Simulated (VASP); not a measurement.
# MgO (Fm-3m) in VASP: single point with r2SCAN

Aim: the single point of MgO with r2SCAN.

Everything below comes from runs of VASP 6.6.1. Logs are shortened: lines on timing, memory, paths and dates and some standing lists are left out, and cuts for length are marked.

### 1 The cell of the first run

Symmetry: Fm-3m, No. 225, cubic system. Conventional cell: a = 4.327 Å, b = 4.327 Å, c = 4.327 Å, α = 90.00°, β = 90.00°, γ = 90.00°. Within 2.9 Å of Mg (site symmetry m-3m) lie 6 O at 2.16 Å. Within 2.9 Å of O (site symmetry m-3m) lie 6 Mg at 2.16 Å.

### 2 Single point, r2SCAN

Input file POSCAR:

```
MgO
1.0
    0.0000000000      2.1636000000      2.1636000000
    2.1636000000      0.0000000000      2.1636000000
    2.1636000000      2.1636000000      0.0000000000
Mg O
1 1
Direct
    0.0000000000      0.0000000000      0.0000000000
    0.5000000000      0.5000000000      0.5000000000
```

Input file INCAR.step1:

```
SYSTEM = MgO
  PREC = Accurate
  ENCUT = 920
  ISMEAR = 0
  SIGMA = 0.01
  LREAL = .False.
  LASPH = .True.
  NELM = 120
  NBANDS = 15
  GGA = PE
  ALGO = Normal
  EDIFF = 1E-5
  LWAVE = .True.
  LCHARG = .False.
  GGA_COMPAT = .False.
```

Input file INCAR.step2:

```
SYSTEM = MgO
  PREC = Accurate
  ENCUT = 920
  EDIFF = 1E-6
  ISMEAR = 0
  SIGMA = 0.01
  LREAL = .False.
  LASPH = .True.
  NELM = 120
  ALGO = Normal
  ISIF = 2
  LWAVE = .False.
  LCHARG = .False.
  METAGGA = R2SCAN
  LMIXTAU = .True.
  NBANDS = 15
  ISTART = 1
  GGA_COMPAT = .False.
```

Input file KPOINTS:

```
Automatic mesh
0
Gamma
  8 8 8
  0 0 0
```

Potentials or basis: VASP PAW PBE potentials, release 64 (Mg_sv, O).

Started as:

```sh
$ cat potpaw_PBE.64/Mg_sv/POTCAR potpaw_PBE.64/O/POTCAR > POTCAR
$ cp INCAR.step1 INCAR
$ mpirun -np 1 vasp_std > vasp.out
$ cp INCAR.step2 INCAR
$ mpirun -np 1 vasp_std > vasp.out
```

OUTCAR:

```text
SYSTEM = MgO
   PREC = Accurate
   ENCUT = 920
   EDIFF = 1E-6
   ISMEAR = 0
   LREAL = .False.
   LASPH = .True.
   NELM = 120
   ISIF = 2
   METAGGA = R2SCAN
   ISTART = 1

 ion  position               nearest neighbor table
   1  0.000  0.000  0.000-
   2  0.500  0.500  0.500-

  LATTYP: Found a face centered cubic cell.
 ALAT       =     4.3272000000

  Lattice vectors:

 A1 = (   0.0000000000,   2.1636000000,   2.1636000000)
 A2 = (   2.1636000000,   0.0000000000,   2.1636000000)
 A3 = (   2.1636000000,   2.1636000000,   0.0000000000)

Analysis of symmetry for initial positions (statically):
=====================================================================
 Subroutine PRICEL returns:
 Original cell was already a primitive cell.

 Routine SETGRP: Setting up the symmetry group for a
 face centered cubic supercell.

 Subroutine GETGRP returns: Found 48 space group operations
 (whereof 48 operations were pure point group operations)
 out of a pool of 48 trial point group operations.

The static configuration has the point symmetry O_h .

Analysis of symmetry for dynamics (positions and initial velocities):
=====================================================================
 Subroutine PRICEL returns:
 Original cell was already a primitive cell.

 Routine SETGRP: Setting up the symmetry group for a
 face centered cubic supercell.

 Subroutine GETGRP returns: Found 48 space group operations
 (whereof 48 operations were pure point group operations)
 out of a pool of 48 trial point group operations.

The dynamic configuration has the point symmetry O_h .

 Subroutine INISYM returns: Found 48 space group operations
 (whereof 48 operations are pure point group operations),
 and found     1 'primitive' translations

----------------------------------------------------------------------------------------

                                     Primitive cell

  volume of cell :      20.2563

  direct lattice vectors                    reciprocal lattice vectors
     0.000000000  2.163600000  2.163600000    -0.231096321  0.231096321  0.231096321
     2.163600000  0.000000000  2.163600000     0.231096321 -0.231096321  0.231096321
     2.163600000  2.163600000  0.000000000     0.231096321  0.231096321 -0.231096321

  length of vectors
     3.059792464  3.059792464  3.059792464     0.400270569  0.400270569  0.400270569

  position of ions in fractional coordinates (direct lattice)
     0.000000000  0.000000000  0.000000000
     0.500000000  0.500000000  0.500000000

  ion indices of the primitive-cell ions
   primitive index   ion index
[... 86 lines left out ...]
   NUPDOWN=      -1.0000    fix difference up-down
   EMIN   =  10.00;   EMAX   =-10.00  energy-range for DOS
   EFERMI =   0.00;   METHOD = LEGACY
   ISMEAR =     0;   SIGMA  =   0.01  broadening in eV -4-tet -1-fermi 0-gaus
   EFERMI_NEDOS =   21; number of points for ismear=-14 and -15
   IALGO  =     38    algorithm
   IMIX   =      4    mixing-type and parameters
     AMIX     =   0.40;   BMIX     =  1.00
     AMIX_MAG =   1.60;   BMIX_MAG =  1.00
  volume/ion in A,a.u.               =      10.13        68.35
  Fermi-wavevector in a.u.,A,eV,Ry     =   1.513310  2.859741 31.158793  2.290107
  Thomas-Fermi vector in A             =   2.623118
   LORBIT       =      0    0 simple, 1 ext, 2 COOP (PROOUT), +10 PAW based schemes
   METAGGA = R2SCAN    functional components
   LHFCALC =     F    Hartree Fock is set to
   AEXX    =    0.0000 exact exchange contribution
   IVDW    =     0    specifies the selected vdW correction
   LEPSILON=     F    determine dielectric tensor
   LRPA    =     F    only Hartree local field effects (RPA)
 non-spin polarized calculation
 Gauss-broadening in eV      SIGMA  =   0.01
  energy-cutoff  :      920.00
  volume of cell :       20.26
 maximum number of plane-waves:      1304
   NGX = 15   NGY = 15   NGZ = 15

 number of electron      16.0000002 magnetization

 Free energy of the ion-electron system (eV)
  ---------------------------------------------------
  ext. energy  EPLUGINS =         0.00000000
  ---------------------------------------------------
  free energy    TOTEN  =       -16.09471303 eV

  energy without entropy =      -16.09471303  energy(sigma->0) =      -16.09471303

 E-fermi :   2.0090     XC(G=0): -11.5998

 val. band max:        1.9648271519   @ k =   0.0000   0.0000   0.0000
 cond. band min:       6.8354877227   @ k =   0.0000   0.0000   0.0000
 fundamental gap:      4.8706605708
 Fermi energy:         2.0089774142

 k-point     1 :       0.0000    0.0000    0.0000
  band No.  band energies     occupation
      1     -73.3231      2.00000
      2     -38.4153      2.00000
      3     -38.4153      2.00000
      4     -38.4153      2.00000
      5     -15.8334      2.00000
      6       1.9648      2.00000
      7       1.9648      2.00000
      8       1.9648      2.00000
      9       6.8355      0.00000
     10      18.3443      0.00000
     11      18.3443      0.00000
     12      18.3443      0.00000
     13      22.2191      0.00000
     14      23.9744      0.00000
[... 401 lines left out ...]
      2     -38.4659      2.00000
      3     -38.4361      2.00000
      4     -38.4265      2.00000
      5     -14.6370      2.00000
      6      -1.7095      2.00000
      7       0.2043      2.00000
      8       1.0641      2.00000
      9      12.0223      0.00000
     10      14.5193      0.00000
     11      15.8380      0.00000
     12      19.1559      0.00000
     13      22.8032      0.00000
     14      24.4186      0.00000
     15      28.4700      0.00000

 [... further k-points ...]

------------------------ aborting loop because EDIFF is reached ----------------------------------------

  FORCE on cell =-STRESS in cart. coord.  units (eV):
  Direction    XX          YY          ZZ          XY          YZ          ZX
  --------------------------------------------------------------------------------------
  -------------------------------------------------------------------------------------
  Total       -1.4603011     -1.4603011     -1.4603011      0.0000000      0.0000000      0.0000000
  in kB     -115.5026882   -115.5026882   -115.5026882      0.0000000      0.0000000      0.0000000
  external PRESSURE =    -115.5026882 kB  Pullay stress =       0.0000000 kB

 VOLUME and BASIS-vectors are now :
 -----------------------------------------------------------------------------
  energy-cutoff  :      920.00
  volume of cell :       20.26
      direct lattice vectors                 reciprocal lattice vectors
     0.000000000  2.163600000  2.163600000    -0.231096321  0.231096321  0.231096321
     2.163600000  0.000000000  2.163600000     0.231096321 -0.231096321  0.231096321
     2.163600000  2.163600000  0.000000000     0.231096321  0.231096321 -0.231096321

 POSITION                                       TOTAL-FORCE (eV/Angst)
 -----------------------------------------------------------------------------------
      0.00000      0.00000      0.00000         0.000000      0.000000     -0.000000
      2.16360      2.16360      2.16360        -0.000000     -0.000000      0.000000
 -----------------------------------------------------------------------------------
    total drift:                                0.000000      0.000000      0.000000

  FREE ENERGIE OF THE ION-ELECTRON SYSTEM (eV)
  ---------------------------------------------------
  free  energy   TOTEN  =       -16.0947130258 eV

  energy  without entropy=      -16.0947130258  energy(sigma->0) =      -16.09471303
```

OSZICAR.step1:

```text
N       E                     dE             d eps       ncg     rms          rms(c)
DAV:   1     0.172448662732E+03    0.17245E+03   -0.14272E+04   870   0.187E+03
DAV:   2    -0.668114898806E+01   -0.17913E+03   -0.16907E+03  1038   0.450E+02
DAV:   3    -0.133461792911E+02   -0.66650E+01   -0.66235E+01  1164   0.821E+01
DAV:   4    -0.134570222397E+02   -0.11084E+00   -0.11083E+00   990   0.101E+01
DAV:   5    -0.134592325863E+02   -0.22103E-02   -0.22103E-02  1165   0.119E+00    0.865E+00
DAV:   6    -0.118938572346E+02    0.15654E+01   -0.27213E+00   926   0.147E+01    0.298E+00
DAV:   7    -0.118763315457E+02    0.17526E-01   -0.13037E-01  1010   0.340E+00    0.178E+00
DAV:   8    -0.118649558095E+02    0.11376E-01   -0.41940E-02  1087   0.232E+00    0.336E-01
DAV:   9    -0.118638753832E+02    0.10804E-02   -0.37492E-03  1017   0.552E-01    0.103E-01
DAV:  10    -0.118641044470E+02   -0.22906E-03   -0.29830E-04  1080   0.197E-01    0.528E-02
DAV:  11    -0.118640927527E+02    0.11694E-04   -0.28826E-05  1080   0.595E-02    0.517E-03
DAV:  12    -0.118640928272E+02   -0.74566E-07   -0.73826E-07   484   0.131E-02
   1 F= -.11864093E+02 E0= -.11864093E+02  d E =0.000000E+00
```

Run time: 64 s. Hardware: 1 thread of AMD EPYC 7R13 (Zen 3), shared host; peak memory 0.15 GiB.

What came out:

```yaml
Free_energy: -16.0947 eV
Pressure: -11.6 GPa
Band_gap_on_the_k_mesh: 4.87 eV
```

Caveat: the cell stands under tension; the PAW data sets were made with another functional, which shifts forces and pressure a little. r2SCAN opens gaps a little over a GGA but as a rule still falls short of measured ones.
